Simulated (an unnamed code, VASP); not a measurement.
**CsCl: VASP beside the unnamed code**

Contents of POSCAR:

```
CsCl
1.0
    4.1230000000      0.0000000000      0.0000000000
    0.0000000000      4.1230000000      0.0000000000
    0.0000000000      0.0000000000      4.1230000000
Cs Cl
1 1
Direct
    0.0000000000      0.0000000000      0.0000000000
    0.5000000000      0.5000000000      0.5000000000
```

INCAR.step1

```
ALGO = Normal
EDIFF = 1E-5
ENCUT = 440
GGA = PE
GGA_COMPAT = F
ISMEAR = -1
LASPH = T
LCHARG = F
LREAL = F
LWAVE = T
NBANDS = 15
NELM = 120
PREC = Accurate
SIGMA = 0.03
```

INCAR.step2

```
ALGO = Normal
EDIFF = 1E-8
ENCUT = 440
GGA_COMPAT = F
ISIF = 2
ISMEAR = -1
ISTART = 1
LASPH = T
LCHARG = F
LEFG = T
LMIXTAU = T
LREAL = F
LWAVE = F
METAGGA = R2SCAN
NBANDS = 15
NELM = 120
PREC = Accurate
SIGMA = 0.03
```

KPOINTS

```
k-points
0
Gamma
  6 6 6
```

Input for the unnamed code:

```yaml
crystal:
  lattice:
    - [4.123, 0.0, 0.0]
    - [0.0, 4.123, 0.0]
    - [0.0, 0.0, 4.123]
  atoms:
    - { symbol: Cs, position: [0.0, 0.0, 0.0] }
    - { symbol: Cl, position: [0.5, 0.5, 0.5] }
kpoints:
  mp_grid: { grid: [6, 6, 6] }
  band_path:
    path:
      - [0.0, 0.0, 0.0]
      - [0.0, 0.5, 0.0]
      - [0.5, 0.5, 0.0]
      - [0.0, 0.0, 0.0]
      - [0.5, 0.5, 0.5]
      - [0.0, 0.5, 0.0]
      - [0.5, 0.5, 0.5]
      - [0.5, 0.5, 0.0]
    npoints: 5
scf:
  occupations: { method: fermi_dirac, width: 0.03 }
hamiltonian:
  xc: r2scan
  pseudopotentials: { kind: paw }
output:
  forces: true
  stress: true
  eigenvalues: true
  efg: { contact_densities: true }
```

Alike in both runs: task electric field gradients; functional r2SCAN; k mesh 6 × 6 × 6; occupations fermi-dirac, width 0.03 eV; no spin polarisation.

```csv
,VASP,unnamed code
version,VASP 6.6.1,unnamed code
potentials or method,"VASP PAW PBE potentials, release 64 (Cs_sv, Cl)","PAW with the unnamed code's default frozen-core files, scalar-relativistic"
plane-wave cutoff (eV),440,500
valence electrons in the cell,16,16
```

|  | VASP | unnamed code | unnamed code less VASP |
| --- | --- | --- | --- |
| gap on the k mesh at the Fermi level (eV) | 5.90 | 5.90 | +0.005 |
| pressure (GPa) | 0.2 | 0.2 | +0.01 |

VASP's potentials were made for PBE, not for r2SCAN. The functional is the same, so the differences come from potentials, cutoffs and numerics.

Neither program's run includes spin-orbit coupling.

Time and hardware:

|  | VASP | unnamed code |
| --- | --- | --- |
| wall time | not given | 7.8 s |
| run on | 1 core | 1 thread |
| processor | Intel Xeon Platinum 8259CL (Skylake/Cascade Lake) | Arm Neoverse V1 |
| launch command | `mpirun -np 1 vasp_std > vasp.out` | `dft run input.yaml --threads 1 --pin off --max-ram 2048MiB --backend cpu --events-out ev --progress --plain --runs-dir out` |

Each run was timed once on a host shared with other jobs, which can slow it. A time includes anything else that the run computed. The unnamed code was a development build. These times show the scale of the cost.
